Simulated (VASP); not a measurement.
## Si: relaxation of cell and atoms with PBE

Si:

```
Si
1.0
     3.85128    0.00000    0.00000
    -1.92564    3.33531    0.00000
     0.00000    0.00000    6.36502
Si
4
Direct
  0.33333 0.66667 0.06293
  0.66667 0.33333 0.56293
  0.33333 0.66667 0.43707
  0.66667 0.33333 0.93707
```

This isn't the form of Si at room conditions, which is diamond.

* Program: VASP 6.6.1
* Task: relaxation of cell and atoms
* Functional: PBE
* Potentials or basis: VASP PAW PBE potentials, release 64 (Si)
* Cutoff: 600 eV
* k mesh: 12 × 12 × 6
* Occupations: gaussian, width 0.01 eV
* Spin: no spin polarisation
* Dipole correction: no
* Further INCAR settings: ALGO = Normal; EDIFF = 1e-06; IBRION = 2; EDIFFG = -0.001; NSW = 80; ISIF = 3

```yaml
Relaxed_volume: 20.43 Å³/atom
Relaxed_cell: a = 3.851 Å, b = 3.851 Å, c = 6.364 Å, α = 90.00°, β = 90.00°, γ = 120.00°
Space_group_after_relaxing_to_0.1_Å: P6_3/mmc (No. 194)
Energy_gained_by_relaxing: 0.0 meV/atom
Ionic_steps: 4
Pressure_after_relaxing: 0.0 GPa
Band_gap_on_the_k_mesh: 0.45 eV (least direct gap 1.00 eV)
```

Final structure:
```
Si
1.0
     3.85052    0.00000    0.00000
    -1.92526    3.33465    0.00000
     0.00000    0.00000    6.36379
Si
4
Direct
  0.33333 0.66667 0.06293
  0.66667 0.33333 0.56293
  0.33333 0.66667 0.43707
  0.66667 0.33333 0.93707
```

Levels at points of the mesh, in eV from the valence-band top:
```tsv
k point	band 5	band 6	band 7	band 8	band 9	band 10	band 11	band 12
(0.00, 0.00, 0.00)	-1.49	-0.34	0.00	0.00	1.00	2.02	2.02	2.32
(0.50, 0.00, 0.00)	-4.58	-3.00	-2.92	-1.42	0.45	2.33	3.02	3.13
(0.00, 0.00, 0.50)	-0.91	-0.91	-0.91	-0.91	1.77	1.77	2.99	2.99
(0.50, 0.00, 0.50)	-2.41	-2.41	-2.38	-2.38	0.92	0.92	1.70	1.70
```

It took 49 s on 1 thread of Intel(R) Xeon(R) 6975P-C (Granite Rapids), with other jobs on the host, peak memory 0.26 GiB.

A k mesh can miss the band edges.
